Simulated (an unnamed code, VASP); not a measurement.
Two plane-wave programs on K3TeH

```
K Te H
1.0
     5.33458    0.00000    0.00000
     0.00000    5.33458    0.00000
     0.00000    0.00000    6.42854
K Te H
3 1 1
Direct
  0.00000 0.50000 0.50000
  0.50000 0.00000 0.50000
  0.00000 0.00000 0.00000
  0.50000 0.50000 0.50000
  0.00000 0.00000 0.50000
```

Alike in both runs: task relaxation of cell and atoms; functional PBE; k mesh 4 × 4 × 4; occupations gaussian, width 0.1 eV; no spin polarisation.

|  | VASP | unnamed code |
| --- | --- | --- |
| version | VASP 6.6.1 | unnamed code |
| potentials or method | VASP PAW PBE potentials, release 64 (K_sv, Te, H) | scalar-relativistic, plane waves, PAW |
| plane-wave cutoff (eV) | 600 | 420 |
| valence electrons in the cell | 34 | 44 |

|  | VASP | unnamed code | unnamed code less VASP |
| --- | --- | --- | --- |
| gap on the k mesh at the Fermi level, each at its own relaxed structure (eV) | 0.97 | 0.99 | +0.022 |
| relaxed volume (Å³/atom) | 46.27 | 45.53 | -0.738 |
| relaxed length of the cell vector where the two differ most in proportion (Å) | 6.544 | 6.499 | -0.0453 |

VASP's potentials hold 34 valence electrons a cell and the unnamed code's 44, so a difference there can come from the potentials and not from the codes.

Neither program's run includes spin-orbit coupling. Noted on VASP's run: the volume moved by over 15 %.

Run times:

- unnamed code: 66 s of wall time on 1 thread of an Arm Neoverse V1, started by `dft run input.yaml --threads 1 --pin off --max-ram 2560MiB --backend cpu --events-out ev --progress --plain --runs-dir out`.

Each time is that of a single run on a shared host, so it is rough. The unnamed code's time covers its whole relaxation, of 10 steps. The unnamed code was a development build. These times show the scale of the cost.
